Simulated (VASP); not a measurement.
# Al3BiO3 in VASP: further runs

Al3BiO3 is run at these levels: PBE; tasks: single point.

All numbers are computed with VASP 6.6.1; they aren't measurements. Logs are shortened: lines on timing, memory, paths and dates and some standing lists are left out, and cuts for length are marked.

### 1 The cell of the first run

It takes space group P6/mmm (No. 191, hexagonal). The conventional cell has a = 4.568 Å, b = 4.568 Å, c = 10.731 Å, α = 90.00°, β = 90.00°, γ = 120.00°. Al (site symmetry 6mm) has 1 Al at 2.54 Å and 1 Bi at 2.82 Å within 3.4 Å. Within 3.4 Å of Al (site symmetry 6/mmm) lie 2 Al at 2.54 Å. Within 3.0 Å of Bi (site symmetry 6/mmm) lie 6 O at 2.28 Å and 2 Al at 2.82 Å. Within 3.0 Å of O (site symmetry mmm) lie 4 O at 2.28 Å and 2 Bi at 2.28 Å.

The cell was generated, and may not be a known phase.

### 2 Single point, PBE

The input, INCAR:

```
  PREC = Accurate
  ENCUT = 600
  EDIFF = 1E-6
  ISMEAR = 0
  SIGMA = 0.15
  LREAL = F
  LASPH = T
  NELM = 120
  ALGO = Normal
  ISIF = 2
  LWAVE = F
  LCHARG = F
  GGA = PE
  NBANDS = 30
  GGA_COMPAT = F
```

The input, KPOINTS:

```
regular mesh
0
Gamma
  3 3 2
```

The input, POSCAR:

```
Al3BiO3
1.0
    4.5677336172      0.0000000000      0.0000000000
   -2.2838668086      3.9557733502      0.0000000000
    0.0000000000      0.0000000000     10.7311873636
Al Bi O
3 1 3
Direct
    0.0000000000      0.0000000000      0.7631672930
    0.0000000000      0.0000000000      0.2368327070
    0.0000000000      0.0000000000      0.0000000000
    0.0000000000      0.0000000000      0.5000000000
    0.5000000000      0.0000000000      0.5000000000
    0.0000000000      0.5000000000      0.5000000000
    0.5000000000      0.5000000000      0.5000000000
```

Potentials or basis: VASP PAW PBE potentials, release 64 (Al, Bi_d, O).

Started as:

```
> cat potpaw_PBE.64/Al/POTCAR potpaw_PBE.64/Bi_d/POTCAR potpaw_PBE.64/O/POTCAR > POTCAR
> mpirun -np 1 vasp_std > vasp.out
```

OUTCAR:

```text
PREC = Accurate
   ENCUT = 600
   EDIFF = 1E-6
   ISMEAR = 0
   LREAL = F
   LASPH = T
   NELM = 120
   ISIF = 2
   GGA = PE

 ion  position               nearest neighbor table
   1  0.000  0.000  0.763-   3 2.54   4 2.82
   2  0.000  0.000  0.237-   3 2.54   4 2.82
   3  0.000  0.000  0.000-   1 2.54   2 2.54
   4  0.000  0.000  0.500-   6 2.28   7 2.28   6 2.28   7 2.28   5 2.28   5 2.28   1 2.82   2 2.82

   5  0.500  0.000  0.500-   4 2.28   4 2.28
   6  0.000  0.500  0.500-   4 2.28   4 2.28
   7  0.500  0.500  0.500-   4 2.28   4 2.28

  LATTYP: Found a hexagonal cell.
 ALAT       =     4.5677336172
 C/A-ratio  =     2.3493461447

  Lattice vectors:

 A1 = (   4.5677336172,   0.0000000000,   0.0000000000)
 A2 = (  -2.2838668086,   3.9557733502,   0.0000000000)
 A3 = (   0.0000000000,   0.0000000000,  10.7311873636)

Analysis of symmetry for initial positions (statically):
=====================================================================
 Subroutine PRICEL returns:
 Original cell was already a primitive cell.

 Routine SETGRP: Setting up the symmetry group for a
 hexagonal supercell.

 Subroutine GETGRP returns: Found 24 space group operations
 (whereof 24 operations were pure point group operations)
 out of a pool of 24 trial point group operations.

The static configuration has the point symmetry D_6h.

Analysis of symmetry for dynamics (positions and initial velocities):
=====================================================================
 Subroutine PRICEL returns:
 Original cell was already a primitive cell.

 Routine SETGRP: Setting up the symmetry group for a
 hexagonal supercell.

 Subroutine GETGRP returns: Found 24 space group operations
 (whereof 24 operations were pure point group operations)
 out of a pool of 24 trial point group operations.

The dynamic configuration has the point symmetry D_6h.

 Subroutine INISYM returns: Found 24 space group operations
 (whereof 24 operations are pure point group operations),
 and found     1 'primitive' translations

----------------------------------------------------------------------------------------

                                     Primitive cell

  volume of cell :     193.9010

  direct lattice vectors                    reciprocal lattice vectors
     4.567733617  0.000000000  0.000000000     0.218926952  0.126397535  0.000000000
    -2.283866809  3.955773350  0.000000000     0.000000000  0.252795070  0.000000000
     0.000000000  0.000000000 10.731187364     0.000000000  0.000000000  0.093186333

  length of vectors
     4.567733617  4.567733617 10.731187364     0.252795070  0.252795070  0.093186333

  position of ions in fractional coordinates (direct lattice)
     0.000000000  0.000000000  0.763167293
     0.000000000  0.000000000  0.236832707
     0.000000000  0.000000000  0.000000000
     0.000000000  0.000000000  0.500000000
     0.500000000  0.000000000  0.500000000
     0.000000000  0.500000000  0.500000000
     0.500000000  0.500000000  0.500000000

  ion indices of the primitive-cell ions
   primitive index   ion index
                 1           1
                 2           2
                 3           3
                 4           4
                 5           5
                 6           6
                 7           7

----------------------------------------------------------------------------------------

 KPOINTS: regular mesh

Automatic generation of k-mesh.
 Grid dimensions read from file:
 generate k-points for:    3    3    2

 Generating k-lattice:

  Cartesian coordinates                     Fractional coordinates (reciprocal lattice)
     0.072975651  0.042132512  0.000000000     0.333333333  0.000000000  0.000000000
     0.000000000  0.084265023  0.000000000     0.000000000  0.333333333  0.000000000
     0.000000000  0.000000000  0.046593167     0.000000000  0.000000000  0.500000000

  Length of vectors
     0.084265023  0.084265023  0.046593167

  Shift w.r.t. Gamma in fractional coordinates (k-lattice)
     0.000000000  0.000000000  0.000000000

 Subroutine IBZKPT returns following result:
 ===========================================

 Found      6 irreducible k-points:

 Following reciprocal coordinates:
            Coordinates               Weight
  0.000000  0.000000  0.000000      1.000000
  0.333333 -0.000000  0.000000      6.000000
  0.333333  0.333333  0.000000      2.000000
  0.000000  0.000000  0.500000      1.000000
  0.333333 -0.000000  0.500000      6.000000
  0.333333  0.333333  0.500000      2.000000
   k-points           NKPTS =      6   k-points in BZ     NKDIM =      6   number of bands    NBANDS=     30
   number of dos      NEDOS =    301   number of ions     NIONS =      7
   total plane-waves  NPLWV = 116640
   dimension x,y,z NGX =    36 NGY =   36 NGZ =   90
   dimension x,y,z NGXF=    72 NGYF=   72 NGZF=  180
   ions per type =               3   1   3
   NGX,Y,Z   is equivalent  to a cutoff of  13.10, 13.10, 13.94 a.u.
   NGXF,Y,Z  is equivalent  to a cutoff of  26.20, 26.20, 27.89 a.u.
 SYSTEM =  unknown system
   PREC   = accura    normal or accurate (medium, high low for compatibility)
   ISTART =      0    job   : 0-new  1-cont  2-samecut
   ICHARG =      2    charge: 1-file 2-atom 10-const
   ISPIN  =      1    spin polarized calculation?
   LNONCOLLINEAR =      F non collinear calculations
   LSORBIT =      F    spin-orbit coupling
   LASPH  =      T    aspherical Exc in radial PAW
   ENCUT  =  600.0 eV  44.10 Ry    6.64 a.u.   9.12  9.12 21.43*2*pi/ulx,y,z
   NELM   =    120;   NELMIN=  2; NELMDL= -5     # of ELM steps
   EDIFF  = 0.1E-05   stopping-criterion for ELM
   LREAL  =      F    real-space projection
   EDIFFG = 0.1E-04   stopping-criterion for IOM
   NSW    =      0    number of steps for IOM
   IBRION =     -1    ionic relax: 0-MD 1-quasi-New 2-CG
   NFREE  =      0    steps in history (QN), initial steepest desc. (CG)
   ISIF   =      2    stress and relaxation
   ISYM   =      2    0-nonsym 1-usesym 2-fastsym
   POTIM  = 0.5000    time-step for ionic-motion
   TEBEG  =    0.0;   TEEND  =   0.0 temperature during run
   PSTRESS=    0.0 pullay stress
   NELECT =      42.0000    total number of electrons
   NUPDOWN=      -1.0000    fix difference up-down
   EMIN   =  10.00;   EMAX   =-10.00  energy-range for DOS
   EFERMI =   0.00;   METHOD = LEGACY
   ISMEAR =     0;   SIGMA  =   0.15  broadening in eV -4-tet -1-fermi 0-gaus
   EFERMI_NEDOS =   21; number of points for ismear=-14 and -15
   IALGO  =     38    algorithm
   IMIX   =      4    mixing-type and parameters
     AMIX     =   0.40;   BMIX     =  1.00
     AMIX_MAG =   1.60;   BMIX_MAG =  1.00
  volume/ion in A,a.u.               =      27.70       186.93
  Fermi-wavevector in a.u.,A,eV,Ry     =   0.983176  1.857933 13.151869  0.966635
  Thomas-Fermi vector in A             =   2.114314
   LORBIT       =      0    0 simple, 1 ext, 2 COOP (PROOUT), +10 PAW based schemes
   GGA     = PE    functional components
   LHFCALC =     F    Hartree Fock is set to
   AEXX    =    0.0000 exact exchange contribution
   IVDW    =     0    specifies the selected vdW correction
   LEPSILON=     F    determine dielectric tensor
   LRPA    =     F    only Hartree local field effects (RPA)
 non-spin polarized calculation
 Gauss-broadening in eV      SIGMA  =   0.15
  energy-cutoff  :      600.00
  volume of cell :      193.90
 maximum number of plane-waves:      6492
   NGX = 19   NGY = 19   NGZ = 43

 number of electron      42.0000002 magnetization

 Free energy of the ion-electron system (eV)
  ---------------------------------------------------
  ext. energy  EPLUGINS =         0.00000000
  ---------------------------------------------------
  free energy    TOTEN  =       -23.93629352 eV

  energy without entropy =      -23.87356820  energy(sigma->0) =      -23.90493086

 E-fermi :   1.3455     XC(G=0):  -7.6072

 val. band max:        1.2453355367   @ k =   0.3333   0.3333   0.5000
 cond. band min:       1.4378140136   @ k =   0.3333  -0.0000   0.0000
 fundamental gap:      0.1924784769
 Fermi energy:         1.3454841447

 k-point     1 :       0.0000    0.0000    0.0000
  band No.  band energies     occupation
      1     -20.9781      2.00000
      2     -20.8280      2.00000
      3     -20.8280      2.00000
      4     -20.7275      2.00000
      5     -20.7275      2.00000
      6     -17.3134      2.00000
[... 22 lines left out ...]
     29       6.3355      0.00000
     30       6.3355      0.00000

 k-point     2 :       0.3333   -0.0000    0.0000
  band No.  band energies     occupation
      1     -20.9204      2.00000
      2     -20.7960      2.00000
      3     -20.7330      2.00000
      4     -20.7329      2.00000
      5     -20.7291      2.00000
      6     -16.8085      2.00000
[... 22 lines left out ...]
     29       5.7665      0.00000
     30       5.9056      0.00000

 k-point     3 :       0.3333    0.3333    0.0000
  band No.  band energies     occupation
      1     -20.8650      2.00000
      2     -20.7481      2.00000
      3     -20.7481      2.00000
      4     -20.7327      2.00000
      5     -20.7327      2.00000
      6     -15.9506      2.00000
[... 22 lines left out ...]
     29       6.1699      0.00000
     30       6.9320      0.00000

 k-point     4 :       0.0000    0.0000    0.5000
  band No.  band energies     occupation
      1     -20.9781      2.00000
      2     -20.8280      2.00000
      3     -20.8280      2.00000
      4     -20.7275      2.00000
      5     -20.7275      2.00000
      6     -17.3134      2.00000
[... 22 lines left out ...]
     29       6.3587      0.00000
     30       6.3587      0.00000

 k-point     5 :       0.3333   -0.0000    0.5000
  band No.  band energies     occupation
      1     -20.9204      2.00000
      2     -20.7960      2.00000
      3     -20.7330      2.00000
      4     -20.7329      2.00000
      5     -20.7291      2.00000
      6     -16.8085      2.00000
[... 22 lines left out ...]
     29       5.9599      0.00000
     30       6.0360      0.00000

 k-point     6 :       0.3333    0.3333    0.5000
  band No.  band energies     occupation
      1     -20.8650      2.00000
      2     -20.7481      2.00000
      3     -20.7481      2.00000
      4     -20.7327      2.00000
      5     -20.7327      2.00000
      6     -15.9506      2.00000
[... 22 lines left out ...]
     29       4.5362      0.00000
     30       6.5203      0.00000

------------------------ aborting loop because EDIFF is reached ----------------------------------------

  FORCE on cell =-STRESS in cart. coord.  units (eV):
  Direction    XX          YY          ZZ          XY          YZ          ZX
  --------------------------------------------------------------------------------------
  -------------------------------------------------------------------------------------
  Total        0.2176079      0.2176079     -0.1023228      0.0000000     -0.0000000      0.0000000
  in kB        1.7980645      1.7980645     -0.8454796      0.0000000     -0.0000000      0.0000000
  external PRESSURE =       0.9168831 kB  Pullay stress =       0.0000000 kB

 VOLUME and BASIS-vectors are now :
 -----------------------------------------------------------------------------
  energy-cutoff  :      600.00
  volume of cell :      193.90
      direct lattice vectors                 reciprocal lattice vectors
     4.567733617  0.000000000  0.000000000     0.218926952  0.126397535  0.000000000
    -2.283866809  3.955773350  0.000000000     0.000000000  0.252795070  0.000000000
     0.000000000  0.000000000 10.731187364     0.000000000  0.000000000  0.093186333

 POSITION                                       TOTAL-FORCE (eV/Angst)
 -----------------------------------------------------------------------------------
      0.00000      0.00000      8.18969        -0.000000      0.000000      0.033870
      0.00000      0.00000      2.54150        -0.000000     -0.000000     -0.033870
      0.00000      0.00000      0.00000         0.000000      0.000000      0.000000
      0.00000      0.00000      5.36559         0.000000      0.000000      0.000000
      2.28387      0.00000      5.36559         0.000000      0.000000      0.000000
     -1.14193      1.97789      5.36559         0.000000      0.000000      0.000000
      1.14193      1.97789      5.36559         0.000000      0.000000      0.000000
 -----------------------------------------------------------------------------------
    total drift:                                0.000000     -0.000000      0.000000

  FREE ENERGIE OF THE ION-ELECTRON SYSTEM (eV)
  ---------------------------------------------------
  free  energy   TOTEN  =       -23.9362935245 eV

  energy  without entropy=      -23.8735681991  energy(sigma->0) =      -23.90493086
```

It took 77 s on 1 thread of Intel Xeon (Emerald Rapids), shared host; peak memory 0.34 GiB.

Results:

| Property | Result |
| --- | --- |
| Free energy | -23.9363 eV |
| Pressure | 0.1 GPa |
| Largest force | 0.034 eV/Å |
| Band gap on the k mesh | zero (bands 21 and 22 overlap by 1.29 eV) |

Forces on the atoms (eV/Å):
```
Al   0.000  0.000  0.034
Al   0.000  0.000 -0.034
Al   0.000  0.000  0.000
Bi   0.000  0.000  0.000
O    0.000  0.000  0.000
O    0.000  0.000  0.000
O    0.000  0.000  0.000
```

Levels at points of the mesh, in eV from the Fermi level:
```tsv
k point	band 19	band 20	band 21	band 22	band 23	band 24
(0.00, 0.00, 0.00)	-0.55	-0.29	1.17	1.17	2.22	2.22
(0.00, 0.00, 0.50)	-0.55	0.78	1.17	1.17	1.78	2.21
```

Caveat: the k points lie up to 0.53 Å⁻¹ apart, too coarse for converged energies and pressures of a metal; spin-orbit coupling is left out, which moves the levels of the heavy elements.

(Continued in part 2 of 2.)

The gap in the log of VASP goes by the Fermi energy; the results here count the filled bands.